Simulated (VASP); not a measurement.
**CO2: single point with PBE**

The system is CO2.

```
C O
1.0
    -1.95481    1.95481    2.96733
     1.95481   -1.95481    2.96733
     1.95481    1.95481   -2.96733
C O
2 4
Direct
  0.00000 0.00000 0.00000
  0.75000 0.25000 0.50000
  0.37500 0.29235 0.41735
  0.70765 0.12500 0.08265
  0.87500 0.95765 0.58265
  0.04235 0.62500 0.91735
```

* Program: VASP 6.6.1
* Task: single point
* Functional: PBE
* Potentials or basis: VASP PAW PBE potentials, release 64 (C, O)
* Cutoff: 520 eV
* k mesh: 10 × 10 × 10
* Occupations: gaussian, width 0.01 eV
* Spin: no spin polarisation

```json
{
  "Pressure": "9.2 GPa",
  "Largest force": "0.341 eV/Å",
  "Band gap on the k mesh": "7.74 eV (least direct gap 8.17 eV)"
}
```

Forces on the atoms (eV/Å):
```
C    0.000  0.000  0.000
C    0.000  0.000  0.000
O    0.341  0.000  0.000
O    0.000 -0.341  0.000
O   -0.341  0.000  0.000
O    0.000  0.341  0.000
```

Stress tensor (GPa, compression positive):
```
9.42 0.00 0.00
0.00 9.42 0.00
0.00 0.00 8.72
```

Levels at points of the mesh, in eV from the valence-band top:
| k point | band 13 | band 14 | band 15 | band 16 | band 17 | band 18 | band 19 | band 20 |
| --- | --- | --- | --- | --- | --- | --- | --- | --- |
| (0.00, 0.00, 0.00) | -1.27 | -0.88 | -0.88 | -0.43 | 7.74 | 9.49 | 9.49 | 9.58 |
| (0.50, 0.00, 0.00) | -1.73 | -1.43 | -0.43 | 0.00 | 8.43 | 9.71 | 9.91 | 10.51 |
| (0.50, 0.50, 0.00) | -0.66 | -0.66 | -0.54 | -0.54 | 9.14 | 9.14 | 10.12 | 10.12 |
| (0.50, 0.50, 0.50) | -2.89 | -2.89 | -0.03 | -0.03 | 9.03 | 9.03 | 10.95 | 10.95 |

Wall time 57 s on 1 thread of Intel(R) Xeon(R) 6975P-C (Granite Rapids) (shared host), peak memory 0.22 GiB.

Caveat: the cell stands under pressure. A k mesh can miss the band edges.
